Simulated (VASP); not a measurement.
# GaN (R3m) in VASP: single point with r2SCAN

Aim: the single point of GaN with r2SCAN.

All numbers are computed with VASP 6.6.1; they aren't measurements. Logs are shortened: lines on timing, memory, paths and dates and some standing lists are left out, and cuts for length are marked.

## (1) The cell of the first run

It takes space group R3m (No. 160, trigonal). The conventional cell has a = 3.127 Å, b = 3.127 Å, c = 7.880 Å, α = 90.00°, β = 90.00°, γ = 120.00°. Within 2.6 Å of Ga (site symmetry 3m) lie 6 N at 1.97 to 2.58 Å. Within 2.6 Å of N (site symmetry 3m) lie 6 Ga at 1.97 to 2.58 Å.

## (2) Single point, r2SCAN (strained and its atoms moved)

Input file POSCAR:

```
GaN
1.0
    0.0427047000      2.2535056666      2.2535056666
    2.2535056666      0.0427047000      2.2535056666
    2.2535056666      2.2535056666      0.0427047000
Ga N
1 1
Direct
   -0.0337989887     -0.0337989887     -0.0337989887
    0.5337989887      0.5337989887      0.5337989887
```

Input file INCAR.step1:

```
SYSTEM = GaN
PREC = Accurate
ENCUT = 520
ISMEAR = 0
SIGMA = 0.02
LREAL = .FALSE.
LASPH = .TRUE.
NELM = 100
NBANDS = 16
GGA = PE
ALGO = Normal
EDIFF = 1E-4
LWAVE = .TRUE.
LCHARG = .FALSE.
```

Input file INCAR.step2:

```
SYSTEM = GaN
PREC = Accurate
ENCUT = 520
EDIFF = 1E-7
ISMEAR = 0
SIGMA = 0.02
LREAL = .FALSE.
LASPH = .TRUE.
NELM = 100
ALGO = Normal
ISIF = 2
LWAVE = .FALSE.
LCHARG = .FALSE.
METAGGA = R2SCAN
LMIXTAU = .TRUE.
NBANDS = 16
ISTART = 1
```

Input file KPOINTS:

```
regular mesh
0
G
  12 12 12
  0 0 0
```

Potentials or basis: VASP PAW PBE potentials, release 64 (Ga_d, N).

The run is started by

```bash
$ cat potpaw_PBE.64/Ga_d/POTCAR potpaw_PBE.64/N/POTCAR > POTCAR
$ cp INCAR.step1 INCAR
$ mpirun -np 1 vasp_std > vasp.out
$ cp INCAR.step2 INCAR
$ mpirun -np 1 vasp_std > vasp.out
```

OUTCAR:

```text
SYSTEM = GaN
   PREC = Accurate
   ENCUT = 520
   EDIFF = 1E-7
   ISMEAR = 0
   LREAL = .FALSE.
   LASPH = .TRUE.
   NELM = 100
   ISIF = 2
   METAGGA = R2SCAN
   ISTART = 1

 ion  position               nearest neighbor table
   1  0.966  0.966  0.966-   2 1.97   2 1.97   2 1.97
   2  0.534  0.534  0.534-   1 1.97   1 1.97   1 1.97

  LATTYP: Found a trigonal (rhomboedric) cell.
 ALAT       =     3.1872243834
 COS(alpha) =     0.5188571758

  Lattice vectors:

 A1 = (   0.0427047000,   2.2535056666,   2.2535056666)
 A2 = (   2.2535056666,   0.0427047000,   2.2535056666)
 A3 = (   2.2535056666,   2.2535056666,   0.0427047000)

Analysis of symmetry for initial positions (statically):
=====================================================================
 Subroutine PRICEL returns:
 Original cell was already a primitive cell.

 Routine SETGRP: Setting up the symmetry group for a
 trigonal (rhombohedral) supercell.

 Subroutine GETGRP returns: Found  6 space group operations
 (whereof  6 operations were pure point group operations)
 out of a pool of 12 trial point group operations.

The static configuration has the point symmetry C_3v.

Analysis of symmetry for dynamics (positions and initial velocities):
=====================================================================
 Subroutine PRICEL returns:
 Original cell was already a primitive cell.

 Routine SETGRP: Setting up the symmetry group for a
 trigonal (rhombohedral) supercell.

 Subroutine GETGRP returns: Found  6 space group operations
 (whereof  6 operations were pure point group operations)
 out of a pool of 12 trial point group operations.

The dynamic configuration has the point symmetry C_3v.

 Subroutine INISYM returns: Found  6 space group operations
 (whereof  6 operations are pure point group operations),
 and found     1 'primitive' translations

----------------------------------------------------------------------------------------

                                     Primitive cell

  volume of cell :      22.2374

  direct lattice vectors                    reciprocal lattice vectors
     0.042704700  2.253505667  2.253505667    -0.228285189  0.224039563  0.224039563
     2.253505667  0.042704700  2.253505667     0.224039563 -0.228285189  0.224039563
     2.253505667  2.253505667  0.042704700     0.224039563  0.224039563 -0.228285189

  length of vectors
     3.187224383  3.187224383  3.187224383     0.390514506  0.390514506  0.390514506

  position of ions in fractional coordinates (direct lattice)
     0.966201011  0.966201011  0.966201011
     0.533798989  0.533798989  0.533798989

  ion indices of the primitive-cell ions
   primitive index   ion index
                 1           1
                 2           2

----------------------------------------------------------------------------------------

 KPOINTS: regular mesh

Automatic generation of k-mesh.
 Grid dimensions read from file:
 generate k-points for:   12   12   12

 Generating k-lattice:

  Cartesian coordinates                     Fractional coordinates (reciprocal lattice)
    -0.019023766  0.018669964  0.018669964     0.083333333 -0.000000000 -0.000000000
     0.018669964 -0.019023766  0.018669964    -0.000000000  0.083333333 -0.000000000
     0.018669964  0.018669964 -0.019023766    -0.000000000 -0.000000000  0.083333333

  Length of vectors
     0.032542876  0.032542876  0.032542876

  Shift w.r.t. Gamma in fractional coordinates (k-lattice)
     0.000000000  0.000000000  0.000000000

 Subroutine IBZKPT returns following result:
 ===========================================

 Found    189 irreducible k-points:

 Following reciprocal coordinates:
            Coordinates               Weight
  0.000000  0.000000  0.000000      1.000000
  0.083333  0.000000  0.000000      6.000000
  0.166667  0.000000  0.000000      6.000000
  0.250000 -0.000000 -0.000000      6.000000
  0.333333 -0.000000 -0.000000      6.000000
  0.416667 -0.000000 -0.000000      6.000000
[... 16 lines left out ...]
  0.500000  0.166667  0.000000     12.000000
 -0.416667  0.166667  0.000000     12.000000
 [... further k-points ...]
   k-points           NKPTS =    189   k-points in BZ     NKDIM =    189   number of bands    NBANDS=     16
   number of dos      NEDOS =    301   number of ions     NIONS =      2
   total plane-waves  NPLWV =  13824
   dimension x,y,z NGX =    24 NGY =   24 NGZ =   24
   dimension x,y,z NGXF=    48 NGYF=   48 NGZF=   48
   ions per type =               1   1
   NGX,Y,Z   is equivalent  to a cutoff of  12.52, 12.52, 12.52 a.u.
   NGXF,Y,Z  is equivalent  to a cutoff of  25.04, 25.04, 25.04 a.u.
 SYSTEM =  GaN
   PREC   = accura    normal or accurate (medium, high low for compatibility)
   ISTART =      1    job   : 0-new  1-cont  2-samecut
   ICHARG =      0    charge: 1-file 2-atom 10-const
   ISPIN  =      1    spin polarized calculation?
   LNONCOLLINEAR =      F non collinear calculations
   LSORBIT =      F    spin-orbit coupling
   LASPH  =      T    aspherical Exc in radial PAW
   ENCUT  =  520.0 eV  38.22 Ry    6.18 a.u.   5.93  5.93  5.93*2*pi/ulx,y,z
   NELM   =    100;   NELMIN=  2; NELMDL=  0     # of ELM steps
   EDIFF  = 0.1E-06   stopping-criterion for ELM
   LREAL  =      F    real-space projection
   EDIFFG = 0.1E-05   stopping-criterion for IOM
   NSW    =      0    number of steps for IOM
   IBRION =     -1    ionic relax: 0-MD 1-quasi-New 2-CG
   NFREE  =      0    steps in history (QN), initial steepest desc. (CG)
   ISIF   =      2    stress and relaxation
   ISYM   =      2    0-nonsym 1-usesym 2-fastsym
   POTIM  = 0.5000    time-step for ionic-motion
   TEBEG  =    0.0;   TEEND  =   0.0 temperature during run
   PSTRESS=    0.0 pullay stress
   NELECT =      18.0000    total number of electrons
   NUPDOWN=      -1.0000    fix difference up-down
   EMIN   =  10.00;   EMAX   =-10.00  energy-range for DOS
   EFERMI =   0.00;   METHOD = LEGACY
   ISMEAR =     0;   SIGMA  =   0.02  broadening in eV -4-tet -1-fermi 0-gaus
   EFERMI_NEDOS =   21; number of points for ismear=-14 and -15
   IALGO  =     38    algorithm
   IMIX   =      4    mixing-type and parameters
     AMIX     =   0.40;   BMIX     =  1.00
     AMIX_MAG =   1.60;   BMIX_MAG =  1.00
  volume/ion in A,a.u.               =      11.12        75.03
  Fermi-wavevector in a.u.,A,eV,Ry     =   1.525707  2.883168 31.671395  2.327782
  Thomas-Fermi vector in A             =   2.633840
   LORBIT       =      0    0 simple, 1 ext, 2 COOP (PROOUT), +10 PAW based schemes
   METAGGA = R2SCAN    functional components
   LHFCALC =     F    Hartree Fock is set to
   AEXX    =    0.0000 exact exchange contribution
   IVDW    =     0    specifies the selected vdW correction
   LEPSILON=     F    determine dielectric tensor
   LRPA    =     F    only Hartree local field effects (RPA)
 non-spin polarized calculation
 Gauss-broadening in eV      SIGMA  =   0.02
  energy-cutoff  :      520.00
  volume of cell :       22.24
 maximum number of plane-waves:       612
   NGX = 11   NGY = 11   NGZ = 11

 number of electron      17.9999992 magnetization

 Free energy of the ion-electron system (eV)
  ---------------------------------------------------
  ext. energy  EPLUGINS =         0.00000000
  ---------------------------------------------------
  free energy    TOTEN  =       -20.75608333 eV

  energy without entropy =      -20.75608333  energy(sigma->0) =      -20.75608333

 E-fermi :   5.9339     XC(G=0): -13.0070

 val. band max:        5.7798896598   @ k =   0.0000   0.0000   0.0000
 cond. band min:       6.4273391076   @ k =   0.5000   0.5000   0.0000
 fundamental gap:      0.6474494478
 Fermi energy:         5.9339108108

 k-point     1 :       0.0000    0.0000    0.0000
  band No.  band energies     occupation
      1     -11.1725      2.00000
      2      -8.6982      2.00000
      3      -8.6887      2.00000
      4      -8.6887      2.00000
      5      -8.6148      2.00000
      6      -8.6148      2.00000
[... 8 lines left out ...]
     15      22.4682      0.00000
     16      22.4683      0.00000

 k-point     2 :       0.0833    0.0000    0.0000
  band No.  band energies     occupation
      1     -11.0765      2.00000
      2      -8.7047      2.00000
      3      -8.6904      2.00000
      4      -8.6661      2.00000
      5      -8.6113      2.00000
      6      -8.6075      2.00000
[... 8 lines left out ...]
     15      22.0502      0.00000
     16      23.0884      0.00000

 k-point     3 :       0.1667    0.0000    0.0000
  band No.  band energies     occupation
      1     -10.8102      2.00000
      2      -8.7021      2.00000
      3      -8.6974      2.00000
      4      -8.6533      2.00000
      5      -8.5803      2.00000
      6      -8.5591      2.00000
[... 8 lines left out ...]
     15      21.9749      0.00000
     16      22.9063      0.00000

 k-point     4 :       0.2500   -0.0000   -0.0000
  band No.  band energies     occupation
      1     -10.4462      2.00000
      2      -8.7244      2.00000
      3      -8.6830      2.00000
      4      -8.6541      2.00000
      5      -8.5362      2.00000
      6      -8.4043      2.00000
[... 8 lines left out ...]
     15      22.8749      0.00000
     16      23.3963      0.00000
[... 324 lines left out ...]
 k-point    22 :       0.4167    0.1667   -0.0000
  band No.  band energies     occupation
      1     -10.0543      2.00000
      2      -8.7679      2.00000
      3      -8.6586      2.00000
      4      -8.6031      2.00000
      5      -8.4943      2.00000
      6      -7.6331      2.00000
[... 8 lines left out ...]
     15      25.5010      0.00000
     16      27.5910      0.00000

 k-point    23 :       0.5000    0.1667    0.0000
  band No.  band energies     occupation
      1      -9.9499      2.00000
      2      -8.7764      2.00000
      3      -8.6613      2.00000
      4      -8.5947      2.00000
      5      -8.4766      2.00000
      6      -7.2164      2.00000
[... 8 lines left out ...]
     15      25.6306      0.00000
     16      27.8762      0.00000

 k-point    24 :      -0.4167    0.1667    0.0000
  band No.  band energies     occupation
      1      -9.9290      2.00000
      2      -8.7743      2.00000
      3      -8.6618      2.00000
      4      -8.5942      2.00000
      5      -8.4769      2.00000
      6      -7.1237      2.00000
[... 8 lines left out ...]
     15      25.4350      0.00000
     16      26.4600      0.00000

 [... further k-points ...]

------------------------ aborting loop because EDIFF is reached ----------------------------------------

  FORCE on cell =-STRESS in cart. coord.  units (eV):
  Direction    XX          YY          ZZ          XY          YZ          ZX
  --------------------------------------------------------------------------------------
  -------------------------------------------------------------------------------------
  Total       -1.2503003     -1.2503003     -1.2503003      0.0835299      0.0835299      0.0835299
  in kB      -90.0826851    -90.0826851    -90.0826851      6.0182348      6.0182348      6.0182348
  external PRESSURE =     -90.0826851 kB  Pullay stress =       0.0000000 kB

 VOLUME and BASIS-vectors are now :
 -----------------------------------------------------------------------------
  energy-cutoff  :      520.00
  volume of cell :       22.24
      direct lattice vectors                 reciprocal lattice vectors
     0.042704700  2.253505667  2.253505667    -0.228285189  0.224039563  0.224039563
     2.253505667  0.042704700  2.253505667     0.224039563 -0.228285189  0.224039563
     2.253505667  2.253505667  0.042704700     0.224039563  0.224039563 -0.228285189

 POSITION                                       TOTAL-FORCE (eV/Angst)
 -----------------------------------------------------------------------------------
      4.39594      4.39594      4.39594        -0.149506     -0.149506     -0.149506
      2.42863      2.42863      2.42863         0.149506      0.149506      0.149506
 -----------------------------------------------------------------------------------
    total drift:                                0.000333      0.000333      0.000334

  FREE ENERGIE OF THE ION-ELECTRON SYSTEM (eV)
  ---------------------------------------------------
  free  energy   TOTEN  =       -20.7560833261 eV

  energy  without entropy=      -20.7560833261  energy(sigma->0) =      -20.75608333
```

Run time: 2.4 min. Hardware: 1 thread of AMD EPYC 9R45 (Zen 5), shared host; peak memory 0.16 GiB.

What came out:

```
Free energy            : -20.7561 eV
Pressure               : -9.0 GPa
Largest force          : 0.259 eV/Å
Band gap on the k mesh : 0.65 eV, indirect (least direct gap 0.99 eV)
```

Forces in eV/Å, atoms in the order of the input:
```
Ga  -0.150 -0.150 -0.150
N    0.150  0.150  0.150
```

Stress tensor (GPa, compression positive):
```
-9.01  0.60  0.60
 0.60 -9.01  0.60
 0.60  0.60 -9.01
```

Levels at points of the mesh, in eV from the valence-band top:
```
           k point  band 7  band 8  band 9  band 10  band 11  band 12
(0.00, 0.00, 0.00)   -0.55   -0.55    0.00     0.99    11.73    13.20
(0.50, 0.00, 0.00)   -7.64   -1.07   -0.59     4.96     7.17    10.36
(0.50, 0.50, 0.00)   -6.41   -2.79   -2.26     0.65     7.20    11.56
(0.50, 0.50, 0.50)   -7.04   -0.49   -0.49     4.90     7.84     9.42
```

Caveat: the cell differs from its parent crystal (strained and its atoms moved); the PAW data sets were made with another functional, which shifts forces and pressure a little. A k mesh can miss the band edges.
